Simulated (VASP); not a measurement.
Crystal: Y3Ge.

```
Y Ge
1.0
    -2.26539    2.26539    5.19702
     2.26539   -2.26539    5.19702
     2.26539    2.26539   -5.19702
Y Ge
3 1
Direct
  0.50000 0.50000 0.00000
  0.25000 0.75000 0.50000
  0.75000 0.25000 0.50000
  0.00000 0.00000 0.00000
```

Base run:

```yaml
Program: VASP 6.6.1
Functional: RPBE
Potentials_or_basis: VASP PAW PBE potentials, release 64 (Y_sv, Ge_d)
Cutoff: 520 eV
k_mesh: 5 × 5 × 5
Occupations: fermi-dirac, width 0.05 eV
Spin: no spin polarisation
```

Its results: band gap on the k mesh zero (an odd number of electrons rules out a gap without spin polarisation); pressure 1.5 GPa.

Task: The run is repeated on the same cell with these changes: functional from RPBE to revPBE. What comes out?

Result: Band gap on the k mesh zero (an odd number of electrons rules out a gap without spin polarisation); pressure 1.0 GPa.

Caveats: the PAW data sets were made with another functional, which shifts forces and pressure a little.

Wall times with 4 atoms in the input: RPBE single point, 6.1 min on one MPI rank of Intel Xeon Platinum 8488C (Sapphire Rapids); revPBE single point, 8.2 min on one MPI rank of Intel Xeon Platinum 8259CL (Skylake/Cascade Lake). This isn't a like-for-like benchmark. The hosts were shared with other jobs.
